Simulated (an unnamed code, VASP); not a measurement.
RbHg in VASP and in the unnamed code

```
Rb Hg
1.0
     3.46123    0.00000    0.00000
    -1.73062    2.99752    0.00000
     0.00000    0.00000    6.50813
Rb Hg
1 1
Direct
  0.00000 0.00000 0.50000
  0.00000 0.00000 0.00000
```

Alike in both runs: task relaxation of cell and atoms; functional PBE; k mesh 6 × 6 × 4; occupations gaussian, width 0.1 eV; no spin polarisation.

|  | VASP | unnamed code |
| --- | --- | --- |
| version | VASP 6.6.1 | unnamed code |
| potentials or method | VASP PAW PBE potentials, release 64 (Rb_sv, Hg), cutoff 600 eV | scalar-relativistic, plane waves, PAW |
| valence electrons in the cell | 21 | 29 |

|  | VASP | unnamed code | unnamed code less VASP |
| --- | --- | --- | --- |
| gap on the k mesh at the Fermi level, each at its own relaxed structure (eV) | none | none | - |
| relaxed volume (Å³/atom) | 68.09 | 65.79 | -2.304 |
| relaxed cell length with the largest relative difference (Å) | 4.546 | 4.486 | -0.0606 |

A gap of «none» marks a metal or a gap that the smearing closes. VASP's potentials hold 21 valence electrons a cell and the unnamed code's 29, so a difference there can come from the potentials and not from the codes.

Neither program's run includes spin-orbit coupling. Noted on VASP's run: the volume moved by over 15 %.

How long it took:

- unnamed code: 43 s of wall time on 1 thread of an Arm Neoverse N1, started by `dft run input.yaml --threads 1 --pin off --max-ram 2560MiB --backend cpu --events-out ev --progress --plain --runs-dir out`.

Each run was timed once on a host shared with other jobs, which can slow it. The unnamed code's time covers its whole relaxation, of 10 steps. The unnamed code was a development build.
